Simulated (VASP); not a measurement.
# TePtW5 (P-6m2) in VASP: single point with PBE

Aim: the single point of TePtW5 with PBE.

Program: VASP 6.6.1. These are calculated values, not measurements. Logs are shortened: lines on timing, memory, paths and dates and some standing lists are left out, and cuts for length are marked.

## (1) The cell of the first run

Symmetry: P-6m2, No. 187, hexagonal system. Conventional cell: a = 5.450 Å, b = 5.450 Å, c = 4.927 Å, α = 90.00°, β = 90.00°, γ = 120.00°. Te (site symmetry -6m2) has 15 W at 2.95 to 4.00 Å and 3 Pt at 3.15 Å within 4.0 Å. Pt (site symmetry -6m2) has 9 W at 2.90 to 3.15 Å and 3 Te at 3.15 Å within 3.8 Å. W (site symmetry mm2) has 6 W at 2.65 to 2.80 Å and 2 Pt at 2.90 Å and 2 Te at 2.95 Å within 3.5 Å. Within 3.3 Å of W (site symmetry -6m2) lie 8 W at 2.46 to 2.73 Å. W (site symmetry -6m2) has 2 W at 2.46 Å and 3 Pt at 3.15 Å and 3 Te at 3.15 Å within 3.3 Å.

The cell was generated, and may not be a known phase.

## (2) Single point, PBE

The input, INCAR:

```
PREC = Accurate ; ENCUT = 500
EDIFF = 1E-6 ; ISMEAR = 0
SIGMA = 0.2 ; LREAL = F
LASPH = T ; NELM = 120
ALGO = Normal ; ISIF = 2
LWAVE = F ; LCHARG = T
GGA = PE ; LELF = T
LVHAR = T ; NBANDS = 52
GGA_COMPAT = F
```

The input, KPOINTS:

```
Automatic mesh
0
Gamma
  3 3 4
```

The input, POSCAR:

```
TePtW5
1.0
    5.4499311697      0.0000000000      0.0000000000
   -2.7249655848      4.7197788418      0.0000000000
    0.0000000000      0.0000000000      4.9273160994
Te Pt W
1 1 5
Direct
    0.0000000000      0.0000000000      0.5000000000
    0.3333333333      0.6666666667      0.5000000000
    0.1711110853      0.8288889147      0.0000000000
    0.1711110853      0.3422221705      0.0000000000
    0.6577778295      0.8288889147      0.0000000000
    0.6666666667      0.3333333333      0.0000000000
    0.6666666667      0.3333333333      0.5000000000
```

Potentials or basis: VASP PAW PBE potentials, release 64 (Te, Pt, W_sv).

Started as:

```console
> cat potpaw_PBE.64/Te/POTCAR potpaw_PBE.64/Pt/POTCAR potpaw_PBE.64/W_sv/POTCAR > POTCAR
> mpirun -np 1 vasp_std > vasp.out
```

OUTCAR:

```text
PREC = Accurate
   ENCUT = 500
   EDIFF = 1E-6
   ISMEAR = 0
   LREAL = F
   LASPH = T
   NELM = 120
   ISIF = 2
   GGA = PE

 ion  position               nearest neighbor table
   1  0.000  0.000  0.500-   4 2.95   4 2.95   5 2.95   5 2.95   3 2.95   3 2.95   7 3.15   2 3.15
                             2 3.15   7 3.15   7 3.15   2 3.15
   2  0.333  0.667  0.500-   3 2.90   3 2.90   4 2.90   4 2.90   5 2.90   5 2.90   7 3.15   1 3.15
                             7 3.15   1 3.15   1 3.15   7 3.15
   3  0.171  0.829  0.000-   4 2.65   5 2.65   6 2.73   6 2.73   4 2.80   5 2.80   2 2.90   2 2.90
                             1 2.95   1 2.95
   4  0.171  0.342  0.000-   3 2.65   5 2.65   6 2.73   6 2.73   3 2.80   5 2.80   2 2.90   2 2.90
                             1 2.95   1 2.95
   5  0.658  0.829  0.000-   4 2.65   3 2.65   6 2.73   6 2.73   4 2.80   3 2.80   2 2.90   2 2.90
                             1 2.95   1 2.95
   6  0.667  0.333  0.000-   7 2.46   7 2.46   5 2.73   5 2.73   3 2.73   3 2.73   4 2.73   4 2.73

   7  0.667  0.333  0.500-   6 2.46   6 2.46   2 3.15   1 3.15   2 3.15   1 3.15   1 3.15   2 3.15

  LATTYP: Found a hexagonal cell.
 ALAT       =     5.4499311697
 C/A-ratio  =     0.9041061155

  Lattice vectors:

 A1 = (   5.4499311697,   0.0000000000,   0.0000000000)
 A2 = (  -2.7249655848,   4.7197788418,   0.0000000000)
 A3 = (   0.0000000000,   0.0000000000,   4.9273160994)

Analysis of symmetry for initial positions (statically):
=====================================================================
 Subroutine PRICEL returns:
 Original cell was already a primitive cell.

 Routine SETGRP: Setting up the symmetry group for a
 hexagonal supercell.

 Subroutine GETGRP returns: Found 12 space group operations
 (whereof 12 operations were pure point group operations)
 out of a pool of 24 trial point group operations.

The static configuration has the point symmetry D_3h.

Analysis of symmetry for dynamics (positions and initial velocities):
=====================================================================
 Subroutine PRICEL returns:
 Original cell was already a primitive cell.

 Routine SETGRP: Setting up the symmetry group for a
 hexagonal supercell.

 Subroutine GETGRP returns: Found 12 space group operations
 (whereof 12 operations were pure point group operations)
 out of a pool of 24 trial point group operations.

The dynamic configuration has the point symmetry D_3h.

 Subroutine INISYM returns: Found 12 space group operations
 (whereof 12 operations are pure point group operations),
 and found     1 'primitive' translations

[... 95 lines left out ...]
   ISYM   =      2    0-nonsym 1-usesym 2-fastsym
   POTIM  = 0.5000    time-step for ionic-motion
   TEBEG  =    0.0;   TEEND  =   0.0 temperature during run
   PSTRESS=    0.0 pullay stress
   NELECT =      86.0000    total number of electrons
   NUPDOWN=      -1.0000    fix difference up-down
   EMIN   =  10.00;   EMAX   =-10.00  energy-range for DOS
   EFERMI =   0.00;   METHOD = LEGACY
   ISMEAR =     0;   SIGMA  =   0.20  broadening in eV -4-tet -1-fermi 0-gaus
   EFERMI_NEDOS =   21; number of points for ismear=-14 and -15
   IALGO  =     38    algorithm
   IMIX   =      4    mixing-type and parameters
     AMIX     =   0.40;   BMIX     =  1.00
     AMIX_MAG =   1.60;   BMIX_MAG =  1.00
  volume/ion in A,a.u.               =      18.11       122.19
  Fermi-wavevector in a.u.,A,eV,Ry     =   1.438578  2.718517 28.157331  2.069505
  Thomas-Fermi vector in A             =   2.557529
   LORBIT       =      0    0 simple, 1 ext, 2 COOP (PROOUT), +10 PAW based schemes
   GGA     = PE    functional components
   LHFCALC =     F    Hartree Fock is set to
   AEXX    =    0.0000 exact exchange contribution
   IVDW    =     0    specifies the selected vdW correction
   LEPSILON=     F    determine dielectric tensor
   LRPA    =     F    only Hartree local field effects (RPA)
 non-spin polarized calculation
 Gauss-broadening in eV      SIGMA  =   0.20
  energy-cutoff  :      500.00
  volume of cell :      126.74
 maximum number of plane-waves:      3238
 NGX is ok and might be reduce to    40

 number of electron      86.0000006 magnetization

 Free energy of the ion-electron system (eV)
  ---------------------------------------------------
  ext. energy  EPLUGINS =         0.00000000
  ---------------------------------------------------
  free energy    TOTEN  =       -67.22550157 eV

  energy without entropy =      -67.08643539  energy(sigma->0) =      -67.15596848

 E-fermi :  10.5671     XC(G=0): -12.6502

 val. band max:       10.5406339092   @ k =   0.3333   0.0000   0.5000
 cond. band min:      10.5816097255   @ k =   0.3333   0.0000   0.0000
 fundamental gap:      0.0409758162
 Fermi energy:        10.5670698194

 k-point     1 :       0.0000    0.0000    0.0000
  band No.  band energies     occupation
      1     -64.1397      2.00000
      2     -63.9404      2.00000
      3     -63.8387      2.00000
      4     -63.8387      2.00000
      5     -62.9206      2.00000
      6     -28.9327      2.00000
[... 484 lines left out ...]
     51      11.6117      0.00000
     52      12.2417      0.00000

------------------------ aborting loop because EDIFF is reached ----------------------------------------

  FORCE on cell =-STRESS in cart. coord.  units (eV):
  Direction    XX          YY          ZZ          XY          YZ          ZX
  --------------------------------------------------------------------------------------
  -------------------------------------------------------------------------------------
  Total        0.1884839      0.1884839      0.3903987      0.0000000      0.0000000      0.0000000
  in kB        2.3826579      2.3826579      4.9350991      0.0000000      0.0000000      0.0000000
  external PRESSURE =       3.2334716 kB  Pullay stress =       0.0000000 kB

 VOLUME and BASIS-vectors are now :
 -----------------------------------------------------------------------------
  energy-cutoff  :      500.00
  volume of cell :      126.74
      direct lattice vectors                 reciprocal lattice vectors
     5.449931170  0.000000000  0.000000000     0.183488556  0.105937167  0.000000000
    -2.724965585  4.719778842  0.000000000     0.000000000  0.211874334  0.000000000
     0.000000000  0.000000000  4.927316099     0.000000000  0.000000000  0.202950243

 POSITION                                       TOTAL-FORCE (eV/Angst)
 -----------------------------------------------------------------------------------
      0.00000      0.00000      2.46366         0.000000      0.000000     -0.000000
     -0.00000      3.14652      2.46366         0.000000     -0.000000     -0.000000
     -1.32615      3.91217      0.00000         0.007307     -0.004219      0.000000
      0.00000      1.61521      0.00000         0.000000      0.008438     -0.000000
      1.32615      3.91217      0.00000        -0.007307     -0.004219      0.000000
      2.72497      1.57326      0.00000         0.000000      0.000000     -0.000000
      2.72497      1.57326      2.46366        -0.000000      0.000000     -0.000000
 -----------------------------------------------------------------------------------
    total drift:                               -0.000002      0.000001     -0.000000

  FREE ENERGIE OF THE ION-ELECTRON SYSTEM (eV)
  ---------------------------------------------------
  free  energy   TOTEN  =       -67.2255015735 eV

  energy  without entropy=      -67.0864353923  energy(sigma->0) =      -67.15596848
```

stdout:

```text
POSCAR found type information on POSCAR TePtW
 POSCAR found :  3 types and       7 ions
 scaLAPACK will be used
 LDA part: xc-table for (Slater+PW92), standard interpolation
 POSCAR, INCAR and KPOINTS ok, starting setup
 FFT: planning ... GRIDC
 FFT: planning ... GRID_SOFT
 FFT: planning ... GRID
 WAVECAR not read
 entering main loop
```

It took 91 s on 1 thread of Intel Xeon 8481C, shared host; peak memory 0.25 GiB.

Results:

```yaml
Free_energy: -67.2255 eV
Pressure: 0.3 GPa
Largest_force: 0.008 eV/Å
Band_gap_on_the_k_mesh: zero (bands 43 and 44 overlap by 1.08 eV)
```

Forces in eV/Å, atoms in the order of the input:
```
Te   0.000  0.000  0.000
Pt   0.000  0.000  0.000
W    0.007 -0.004  0.000
W    0.000  0.008  0.000
W   -0.007 -0.004  0.000
W    0.000  0.000  0.000
W    0.000  0.000  0.000
```

Levels at points of the mesh, in eV from the Fermi level:
```csv
k point,band 39,band 40,band 41,band 42,band 43,band 44,band 45,band 46,band 47,band 48
"(0.00, 0.00, 0.00)",-0.81,-0.81,-0.27,-0.27,0.23,0.23,1.09,1.09,1.28,1.49
"(0.00, 0.00, 0.50)",-1.05,-0.86,-0.63,-0.63,0.29,0.40,0.79,0.79,0.89,0.89
```

Caveat: the k points lie up to 0.44 Å⁻¹ apart, too coarse for converged energies and pressures of a metal; spin-orbit coupling is left out, which moves the levels of the heavy elements.

The gap in the log of VASP goes by the Fermi energy; the results here count the filled bands.